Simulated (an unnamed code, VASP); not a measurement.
ZnO in VASP and in the unnamed code

```xyz
34
Lattice="5.5946 0.0000 0.0000 -2.7973 5.4587 0.0000 0.0000 0.0000 27.5284" Properties=species:S:1:pos:R:3 pbc="T T T"
O     3.8611    2.7647    7.6066
O     1.7559    4.3781    8.2970
O     1.0009    1.1764    8.8922
O    -0.8488    3.8488    9.9618
O     3.7728    0.9717   10.5525
O     1.8633    3.3335   11.3693
O     0.9171    0.4264   12.1242
O    -0.9289    2.9135   12.9526
O     0.9145    5.4234   13.6980
O     1.8486    2.4615   14.4714
O    -1.9081    4.9561   15.2257
O    -0.9211    2.0193   16.0019
O     0.9155    4.5225   16.8969
O     1.8776    1.4784   17.4953
O    -2.0301    4.0755   18.3525
O     4.6713    1.2986   19.1630
O     0.9607    3.5312   19.9719
Zn    2.0434    2.4992    7.9766
Zn   -1.9225    4.6160    8.4578
Zn   -0.8318    1.9566    9.0731
Zn    0.9485    4.5291    9.9873
Zn    1.8606    1.4452   10.6888
Zn   -1.8883    3.9604   11.5458
Zn    4.6521    1.0509   12.2732
Zn    0.9225    3.5341   13.0370
Zn    1.8422    0.5763   13.8172
Zn    3.7028    3.0682   14.5983
Zn    4.6244    0.1073   15.4067
Zn    0.9282    2.6709   16.1436
Zn   -0.9762    5.0494   16.8976
Zn    3.6921    2.1099   17.6450
Zn    1.7550    4.8396   18.7077
Zn    0.9137    1.8362   19.0462
Zn   -0.8272    3.6180   19.6487
```

Alike in both runs: functional PBEsol; k mesh 6 × 5 × 1; occupations gaussian, width 0.05 eV; no spin polarisation.

The unnamed code relaxed the structure, and its values are those at the end. VASP's run is a single point on that final structure, the one shown.

|  | VASP | unnamed code |
| --- | --- | --- |
| version | VASP 6.6.1 | unnamed code |
| potentials or method | VASP PAW PBE potentials, release 64 (O, Zn) | scalar-relativistic, plane waves, PAW |
| plane-wave cutoff (eV) | 520 | 420 |
| valence electrons in the cell | 306 | 306 |

```tsv
	VASP	unnamed code	unnamed code less VASP
gap on the k mesh at the Fermi level (eV)	none	none	-
rms of the force components (eV/Å)	0.035	0.002	-0.0323
work function, face that differs most (eV)	3.96	3.93	-0.030
```

VASP's potentials were made for PBE, not for PBEsol. A gap of «none» marks a metal or a gap that the smearing closes. With one functional, cell and mesh, what is left measures potentials, basis and numerics.

Run times:

- unnamed code: 40 min of wall time on 4 threads of an Arm Neoverse V2, started by `dft run input.yaml --threads 4 --pin off --max-ram 10240MiB --backend cpu --events-out ev --progress --plain --runs-dir out`.

Each run was timed once on a shared host, so it is rough. The unnamed code's time covers its whole relaxation, of 15 steps. The unnamed code was a development build.
